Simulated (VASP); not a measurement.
Input of a VASP 6.6.1 run:

INCAR

```
SYSTEM = MnS
PREC = Accurate ; ENCUT = 500
EDIFF = 1E-6 ; ISMEAR = 0
SIGMA = 0.1 ; LREAL = .FALSE.
LASPH = .TRUE. ; NELM = 200
ALGO = Normal ; ISIF = 2
LWAVE = .FALSE. ; LCHARG = .TRUE.
ISPIN = 2 ; MAGMOM = 4.29 0
LORBIT = 11 ; LMAXMIX = 4
GGA = PS ; LELF = .TRUE.
LVHAR = .TRUE. ; NBANDS = 20
ISYM = 0 ; GGA_COMPAT = .FALSE.
```

File KPOINTS:

```
regular mesh
0
G
  9 9 11
  0 0 0
```

The input POSCAR:

```
MnS
1.0
    3.8681183836      0.0000000002     -0.0000583321
   -1.9340591916      3.3498887852      0.0000583321
    1.9340116878     -1.1166021686      3.1428996644
Mn S
1 1
Direct
    0.0003963309     -0.0003963309     -0.0011481252
    0.7496036691      0.2503963309      0.7511481252
```

Potentials or basis: VASP PAW PBE potentials, release 64 (Mn_pv, S).

Run with:

```sh
$ cat potpaw_PBE.64/Mn_pv/POTCAR potpaw_PBE.64/S/POTCAR > POTCAR
$ mpirun -np 1 vasp_std > vasp.out
```

Problem. Predict the site moments.

Solution. Mn +4.09; S +0.05 μB.

Problem. What does it give for the net moment?

Solution. 4.59 μB per cell.

Problem. Predict the pressure.

Solution. 0.0 GPa.

Stress tensor (GPa, compression positive):
```
-0.12  0.00  0.00
 0.00 -0.12  0.00
 0.00  0.00  0.13
```

Caveat: the PAW data sets were made with another functional, which shifts forces and pressure a little; a cell with one magnetic atom can't hold antiferromagnetic order, which such compounds often take.

Timing: the PBEsol single point behind this (2 atoms in its input) needed 18 min of wall time on one MPI rank of Intel Xeon 8259CL. The host was shared with other jobs.
